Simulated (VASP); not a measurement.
Write the native input for VASP 6.6.1 that does the following.

| Item | Value |
| --- | --- |
| Task | relaxation of cell and atoms |
| Functional | PBEsol |
| Potentials or basis | VASP PAW PBE potentials, release 64 (Ti_sv, C) |
| Cutoff | 600 eV |
| k mesh | 12 × 12 × 4 |
| Occupations | gaussian, width 0.1 eV |
| Spin | no spin polarisation |
| Dipole correction | no |
| Further INCAR settings | ALGO = Normal; EDIFF = 1e-06; IBRION = 2; EDIFFG = -0.005; NSW = 100; ISIF = 3 |

The structure of Ti3C2 lies in POSCAR:

```
Ti3C2
1.0
    3.0666049652      0.0000000000      0.0000000000
   -1.5333024826      2.6557578032      0.0000000000
    0.0000000000      0.0000000000     15.1171500700
Ti C
6 4
Direct
    0.3333333300      0.6666666700      0.8438777100
    0.6666666700      0.3333333300      0.3438777100
    0.6666666700      0.3333333300      0.1561222900
    0.3333333300      0.6666666700      0.6561222900
    0.0000000000      0.0000000000      0.0000000000
    0.0000000000      0.0000000000      0.5000000000
    0.6666666700      0.3333333300      0.9141037600
    0.3333333300      0.6666666700      0.4141037600
    0.6666666700      0.3333333300      0.5858962400
    0.3333333300      0.6666666700      0.0858962400
```

One way to write it, as run:

INCAR

```
SYSTEM = Ti3C2
PREC = Accurate ; ENCUT = 600
EDIFF = 1E-6 ; ISMEAR = 0
SIGMA = 0.1 ; LREAL = .FALSE.
LASPH = .TRUE. ; NELM = 100
ALGO = Normal ; ISIF = 3
LWAVE = .FALSE. ; LCHARG = .FALSE.
GGA = PS ; IBRION = 2
NSW = 100 ; EDIFFG = -0.005
```

KPOINTS

```
Automatic mesh
0
G
  12 12 4
  0 0 0
```

Potentials or basis: VASP PAW PBE potentials, release 64 (Ti_sv, C).

The run is started by

```sh
$ cat potpaw_PBE.64/Ti_sv/POTCAR potpaw_PBE.64/C/POTCAR > POTCAR
$ mpirun -np 1 vasp_std > vasp.out
```

Results of the run:

```yaml
Relaxed_volume: 12.01 Å³/atom
Relaxed_cell: a = 3.042 Å, b = 3.042 Å, c = 14.983 Å, α = 90.00°, β = 90.00°, γ = 120.00°
Space_group_after_relaxing_to_0.1_Å: P6_3/mmc (No. 194)
Energy_gained_by_relaxing: 4.4 meV/atom
Ionic_steps: 11
Pressure_after_relaxing: 0.0 GPa
Largest_force_after_relaxing: 0.005 eV/Å
Band_gap_on_the_k_mesh: zero (bands 44 and 45 overlap by 0.65 eV)
```

Caveat: the PAW data sets were made with another functional, which shifts forces and pressure a little.

It took 47 min on 1 thread of Intel(R) Xeon(R) Platinum 8375C CPU @ 2.90GHz (Ice Lake), with other jobs on the host, peak memory 0.5 GiB.
